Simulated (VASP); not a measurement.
# C (Pm-3m) in VASP: single point with LDA

Aim: the single point of C with LDA.

Program: VASP 6.6.1. These are calculated values, not measurements. Logs are shortened: lines on timing, memory, paths and dates and some standing lists are left out, and cuts for length are marked.

## Step 1: The cell of the first run

It takes space group Pm-3m (No. 221, cubic). The conventional cell has a = 1.634 Å, b = 1.634 Å, c = 1.634 Å, α = 90.00°, β = 90.00°, γ = 90.00°. C (site symmetry m-3m) has 6 C at 1.63 Å within 2.2 Å.

## Step 2: Single point, LDA

INCAR

```
PREC = Accurate
ENCUT = 600
EDIFF = 1E-6
ISMEAR = -1
SIGMA = 0.1
LREAL = F
LASPH = T
NELM = 120
ALGO = Normal
ISIF = 2
LWAVE = F
LCHARG = F
GGA = CA
NBANDS = 8
GGA_COMPAT = F
```

KPOINTS

```
Automatic mesh
0
Gamma
  22 22 22
```

POSCAR

```
C
1.0
    1.6338858706      0.0000000000      0.0000000000
    0.0000000000      1.6338858706      0.0000000000
    0.0000000000      0.0000000000      1.6338858706
C
1
Direct
    0.0000000000      0.0000000000      0.0000000000
```

Potentials or basis: VASP PAW LDA potentials, release 64 (C).

Started as:

```
cat potpaw_LDA.64/C/POTCAR > POTCAR
mpirun -np 1 vasp_std > vasp.out
```

OUTCAR:

```text
PREC = Accurate
   ENCUT = 600
   EDIFF = 1E-6
   ISMEAR = -1
   LREAL = F
   LASPH = T
   NELM = 120
   ISIF = 2
   GGA = CA

 ion  position               nearest neighbor table
   1  0.000  0.000  0.000-

  LATTYP: Found a simple cubic cell.
 ALAT       =     1.6338858706

  Lattice vectors:

 A1 = (   1.6338858706,   0.0000000000,   0.0000000000)
 A2 = (   0.0000000000,   1.6338858706,   0.0000000000)
 A3 = (   0.0000000000,   0.0000000000,   1.6338858706)

Analysis of symmetry for initial positions (statically):
=====================================================================
 Subroutine PRICEL returns:
 Original cell was already a primitive cell.

 Routine SETGRP: Setting up the symmetry group for a
 simple cubic supercell.

 Subroutine GETGRP returns: Found 48 space group operations
 (whereof 48 operations were pure point group operations)
 out of a pool of 48 trial point group operations.

The static configuration has the point symmetry O_h .

Analysis of symmetry for dynamics (positions and initial velocities):
=====================================================================
 Subroutine PRICEL returns:
 Original cell was already a primitive cell.

 Routine SETGRP: Setting up the symmetry group for a
 simple cubic supercell.

 Subroutine GETGRP returns: Found 48 space group operations
 (whereof 48 operations were pure point group operations)
 out of a pool of 48 trial point group operations.

The dynamic configuration has the point symmetry O_h .

 Subroutine INISYM returns: Found 48 space group operations
 (whereof 48 operations are pure point group operations),
 and found     1 'primitive' translations

----------------------------------------------------------------------------------------

                                     Primitive cell

  volume of cell :       4.3618

  direct lattice vectors                    reciprocal lattice vectors
     1.633885871  0.000000000  0.000000000     0.612037853  0.000000000  0.000000000
     0.000000000  1.633885871  0.000000000     0.000000000  0.612037853  0.000000000
     0.000000000  0.000000000  1.633885871     0.000000000  0.000000000  0.612037853

  length of vectors
     1.633885871  1.633885871  1.633885871     0.612037853  0.612037853  0.612037853

  position of ions in fractional coordinates (direct lattice)
     0.000000000  0.000000000  0.000000000

  ion indices of the primitive-cell ions
   primitive index   ion index
                 1           1

----------------------------------------------------------------------------------------
[... 75 lines left out ...]
   NFREE  =      0    steps in history (QN), initial steepest desc. (CG)
   ISIF   =      2    stress and relaxation
   ISYM   =      2    0-nonsym 1-usesym 2-fastsym
   POTIM  = 0.5000    time-step for ionic-motion
   TEBEG  =    0.0;   TEEND  =   0.0 temperature during run
   PSTRESS=    0.0 pullay stress
   NELECT =       4.0000    total number of electrons
   NUPDOWN=      -1.0000    fix difference up-down
   EMIN   =  10.00;   EMAX   =-10.00  energy-range for DOS
   EFERMI =   0.00;   METHOD = LEGACY
   ISMEAR =    -1;   SIGMA  =   0.10  broadening in eV -4-tet -1-fermi 0-gaus
   EFERMI_NEDOS =   21; number of points for ismear=-14 and -15
   IALGO  =     38    algorithm
   IMIX   =      4    mixing-type and parameters
     AMIX     =   0.40;   BMIX     =  1.00
     AMIX_MAG =   1.60;   BMIX_MAG =  1.00
  volume/ion in A,a.u.               =       4.36        29.43
  Fermi-wavevector in a.u.,A,eV,Ry     =   1.590522  3.005651 34.419493  2.529761
  Thomas-Fermi vector in A             =   2.689204
   LORBIT       =      0    0 simple, 1 ext, 2 COOP (PROOUT), +10 PAW based schemes
   GGA     = CA    functional components
   LHFCALC =     F    Hartree Fock is set to
   AEXX    =    0.0000 exact exchange contribution
   IVDW    =     0    specifies the selected vdW correction
   LEPSILON=     F    determine dielectric tensor
   LRPA    =     F    only Hartree local field effects (RPA)
 non-spin polarized calculation
  energy-cutoff  :      600.00
  volume of cell :        4.36
 maximum number of plane-waves:       155
 NGX is ok and might be reduce to    14

 number of electron       4.0000000 magnetization

 Free energy of the ion-electron system (eV)
  ---------------------------------------------------
  ext. energy  EPLUGINS =         0.00000000
  ---------------------------------------------------
  free energy    TOTEN  =        -7.19767548 eV

  energy without entropy =       -7.18689648  energy(sigma->0) =       -7.19228598

 E-fermi :  15.6154     XC(G=0): -15.1718

 val. band max:       15.6013228948   @ k =   0.2273   0.0909   0.0455
 cond. band min:      15.6263667856   @ k =   0.2273   0.2273   0.1364
 fundamental gap:      0.0250438908
 Fermi energy:        15.6153523534

 k-point     1 :       0.0000    0.0000    0.0000
  band No.  band energies     occupation
      1     -10.7945      2.00000
      2      26.5222      0.00000
      3      26.5222      0.00000
      4      26.5222      0.00000
      5      43.4968      0.00000
      6      43.4968      0.00000
      7      52.9504      0.00000
      8      80.3398      0.00000
[... 243 lines left out ...]
 k-point    24 :       0.0909    0.0909    0.0000
  band No.  band energies     occupation
      1     -10.0473      2.00000
      2      23.0706      0.00000
      3      25.0374      0.00000
      4      27.0751      0.00000
      5      45.7679      0.00000
      6      48.2946      0.00000
      7      52.3696      0.00000
      8      75.6377      0.00000

 [... further k-points ...]

------------------------ aborting loop because EDIFF is reached ----------------------------------------

  FORCE on cell =-STRESS in cart. coord.  units (eV):
  Direction    XX          YY          ZZ          XY          YZ          ZX
  --------------------------------------------------------------------------------------
  -------------------------------------------------------------------------------------
  Total        3.0304696      3.0304696      3.0304696     -0.0000000     -0.0000000     -0.0000000
  in kB     1113.1542990   1113.1542990   1113.1542990     -0.0000000     -0.0000000     -0.0000000
  external PRESSURE =    1113.1542990 kB  Pullay stress =       0.0000000 kB

 VOLUME and BASIS-vectors are now :
 -----------------------------------------------------------------------------
  energy-cutoff  :      600.00
  volume of cell :        4.36
      direct lattice vectors                 reciprocal lattice vectors
     1.633885871  0.000000000  0.000000000     0.612037853  0.000000000  0.000000000
     0.000000000  1.633885871  0.000000000     0.000000000  0.612037853  0.000000000
     0.000000000  0.000000000  1.633885871     0.000000000  0.000000000  0.612037853

 POSITION                                       TOTAL-FORCE (eV/Angst)
 -----------------------------------------------------------------------------------
      0.00000      0.00000      0.00000         0.000000      0.000000      0.000000
 -----------------------------------------------------------------------------------
    total drift:                               -0.000000     -0.000000     -0.000000

  FREE ENERGIE OF THE ION-ELECTRON SYSTEM (eV)
  ---------------------------------------------------
  free  energy   TOTEN  =        -7.1976754837 eV

  energy  without entropy=       -7.1868964750  energy(sigma->0) =       -7.19228598
```

OSZICAR:

```text
N       E                     dE             d eps       ncg     rms          rms(c)
DAV:   1    -0.564193364092E+01   -0.56419E+01   -0.31579E+03  6752   0.578E+02
DAV:   2    -0.730323807519E+01   -0.16613E+01   -0.16118E+01  7576   0.330E+01
DAV:   3    -0.730571070058E+01   -0.24726E-02   -0.24717E-02  6824   0.134E+00
DAV:   4    -0.730571096837E+01   -0.26779E-06   -0.26868E-06  8560   0.128E-02
DAV:   5    -0.730571096690E+01    0.14748E-08   -0.27023E-10  6608   0.798E-05    0.306E+00
DAV:   6    -0.722742787696E+01    0.78283E-01   -0.43751E-02  6376   0.137E+00    0.187E+00
DAV:   7    -0.719776019407E+01    0.29668E-01   -0.57240E-02  6672   0.158E+00    0.314E-01
DAV:   8    -0.719767749861E+01    0.82695E-04   -0.15131E-04  6336   0.108E-01    0.130E-02
DAV:   9    -0.719767542677E+01    0.20718E-05   -0.46651E-06  7672   0.156E-02    0.933E-03
DAV:  10    -0.719767548369E+01   -0.56920E-07   -0.30186E-08  4312   0.190E-03
   1 F= -.71976755E+01 E0= -.71922860E+01  d E =-.107790E-01
```

stdout:

```text
POSCAR found type information on POSCAR C
 POSCAR found :  1 types and       1 ions
 scaLAPACK will be used
 LDA part: xc-table for (Slater(with rela. corr.)+CA(PZ))
 , standard interpolation
 POSCAR, INCAR and KPOINTS ok, starting setup
 FFT: planning ... GRIDC
 FFT: planning ... GRID_SOFT
 FFT: planning ... GRID
 WAVECAR not read
 entering main loop
```

It took 6.1 s on 1 thread of Intel Xeon 8481C, shared host; peak memory 0.11 GiB.

Results:

```yaml
Free_energy: -7.1977 eV
Pressure: 111.3 GPa
Band_gap_on_the_k_mesh: zero (bands 2 and 3 overlap by 12.70 eV)
```

Levels at points of the mesh, in eV from the Fermi level:
```csv
k point,band 1,band 2,band 3,band 4,band 5,band 6
"(0.00, 0.00, 0.00)",-26.41,10.91,10.91,10.91,27.88,27.88
"(0.50, 0.00, 0.00)",-16.00,-14.33,15.28,15.28,33.65,37.39
"(0.50, 0.50, 0.00)",-8.24,-8.24,-1.35,6.89,18.82,47.77
"(0.50, 0.50, 0.50)",-1.78,-1.78,-1.78,14.40,18.07,18.07
```

Caveat: the cell stands under pressure.

The gap in the log of VASP goes by the Fermi energy; the results here count the filled bands.